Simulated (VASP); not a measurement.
SiO2:

```
Si O
1.0
     5.08370    0.00000    0.00000
     0.00000    5.08370    0.00000
     0.00000    0.00000    7.10088
Si O
4 8
Direct
  0.29386 0.29386 0.00000
  0.20614 0.79386 0.25000
  0.70614 0.70614 0.50000
  0.79386 0.20614 0.75000
  0.24118 0.09345 0.17423
  0.40655 0.74118 0.42423
  0.75882 0.90655 0.67423
  0.59345 0.25882 0.92423
  0.74118 0.40655 0.57577
  0.90655 0.75882 0.32577
  0.25882 0.59345 0.07577
  0.09345 0.24118 0.82577
```

* Program: VASP 6.6.1
* Task: relaxation of cell and atoms
* Functional: r2SCAN
* Potentials or basis: VASP PAW PBE potentials, release 64 (Si, O)
* Cutoff: 600 eV
* k mesh: 4 × 4 × 4
* Occupations: fermi-dirac, width 0.02 eV
* Spin: no spin polarisation

At the start: pressure -4.4 GPa; volume 15.29 Å³/atom.

**Question.** Where does the relaxation end?

**Answer.** Over 52 steps the energy falls by 7.5 meV/atom and the volume is 14.10 Å³/atom (-7.8 %); space group P4_12_12 (No. 92, to 0.1 Å) before and after.

The path:
```tsv
step	energy change (eV)	largest force (eV/Å)	pressure (GPa)	volume (Å³)
1	0.0000	0.2569	-4.42	183.52
3	-0.0691	0.0543	-0.07	179.02
5	-0.0696	0.0583	0.01	178.85
7	-0.0698	0.0832	0.00	178.79
9	-0.0710	0.0564	-0.06	178.66
11	-0.0709	0.1176	-0.30	178.13
13	-0.0724	0.0570	-0.14	178.21
15	-0.0752	0.0942	0.07	177.17
17	-0.0770	0.3261	0.81	173.06
19	-0.0782	0.2394	0.56	174.44
21	-0.0804	0.2092	0.52	173.85
23	-0.0855	0.0948	0.26	171.49
25	-0.0858	0.1174	0.19	170.79
27	-0.0880	0.1175	-0.27	170.35
29	-0.0889	0.0825	-0.28	170.04
31	-0.0897	0.0513	-0.18	169.42
33	-0.0900	0.0172	-0.01	169.16
35	-0.0900	0.0091	0.01	169.14
37	-0.0901	0.0140	0.06	169.07
39	-0.0901	0.0097	0.03	169.07
41	-0.0901	0.0164	-0.05	169.15
43	-0.0902	0.0104	-0.01	169.12
45	-0.0902	0.0078	0.01	169.12
47	-0.0902	0.0075	0.00	169.12
49	-0.0902	0.0081	0.01	169.12
51	-0.0902	0.0066	0.01	169.14
52	-0.0902	0.0046	0.01	169.15
```

Final structure:
```cif
data_structure
_symmetry_space_group_name_H-M 'P 1'
_symmetry_Int_Tables_number 1
_cell_length_a 4.9614
_cell_length_b 4.9614
_cell_length_c 6.8719
_cell_angle_alpha 90.000
_cell_angle_beta 90.000
_cell_angle_gamma 90.000
_cell_volume 169.15
loop_
_atom_site_label
_atom_site_type_symbol
_atom_site_fract_x
_atom_site_fract_y
_atom_site_fract_z
_atom_site_occupancy
Si1 Si 0.30512 0.30512 0.00000 1
Si2 Si 0.19488 0.80512 0.25000 1
Si3 Si 0.69488 0.69488 0.50000 1
Si4 Si 0.80512 0.19488 0.75000 1
O1 O 0.23717 0.11392 0.18356 1
O2 O 0.38608 0.73717 0.43356 1
O3 O 0.76283 0.88608 0.68356 1
O4 O 0.61392 0.26283 0.93356 1
O5 O 0.73717 0.38608 0.56644 1
O6 O 0.88608 0.76283 0.31644 1
O7 O 0.26283 0.61392 0.06644 1
O8 O 0.11392 0.23717 0.81644 1
```

Caveat: the PAW data sets were made with another functional, which shifts forces and pressure a little.

The r2SCAN cell relaxation behind this (12 atoms in its input) took 2.6 h of wall time on one MPI rank of Intel Xeon 6975P-C (Granite Rapids). Launch command: `mpirun -np 1 vasp_std > vasp.out`. The host was shared with other jobs, which can slow a run.
